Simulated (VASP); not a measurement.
The system is KZr2.

```
K Zr
1.0
     5.79331    0.00000    0.00000
    -2.89665    5.01715    0.00000
     0.00000    0.00000    2.90447
K Zr
1 2
Direct
  0.00000 0.00000 0.00000
  0.33333 0.66667 0.50000
  0.66667 0.33333 0.50000
```

- Program: VASP 6.6.1
- Task: relaxation of cell and atoms
- Functional: PBE
- Potentials or basis: VASP PAW PBE potentials, release 64 (K_sv, Zr_sv)
- Cutoff: 600 eV
- k mesh: 3 × 3 × 6
- Occupations: gaussian, width 0.1 eV
- Spin: no spin polarisation

At the start: pressure 1.0 GPa; volume 28.14 Å³/atom.

Task: How do energy, volume and symmetry change on relaxing?

Result: Over 4 steps the energy falls by 8.0 meV/atom and the volume is 28.56 Å³/atom (+1.5 %); space group P6/mmm (No. 191, to 0.1 Å) before and after.

Step by step:
```
step  energy change (eV)  largest force (eV/Å)  pressure (GPa)  volume (Å³)
   1              0.0000                0.0000            0.95        84.42
   2             -0.0227                0.0000           -0.40        86.45
   3             -0.0228                0.0000           -0.35        86.36
   4             -0.0241                0.0000           -0.04        85.68
```

Final structure:
```
K Zr
1.0
     5.75737    0.00000    0.00000
    -2.87868    4.98603    0.00000
     0.00000    0.00000    2.98453
K Zr
1 2
Direct
  0.00000 0.00000 0.00000
  0.33333 0.66667 0.50000
  0.66667 0.33333 0.50000
```

Caveat: the k points lie up to 0.42 Å⁻¹ apart in the final cell, too coarse for converged energies and pressures of a metal.

A run of the PBE cell relaxation behind this (3 atoms in its input) took 1.8 min of wall time on one MPI rank of Intel Xeon 8481C. Launch command: `mpirun -np 1 vasp_std > vasp.out`. The host was shared with other jobs, which can slow a run.
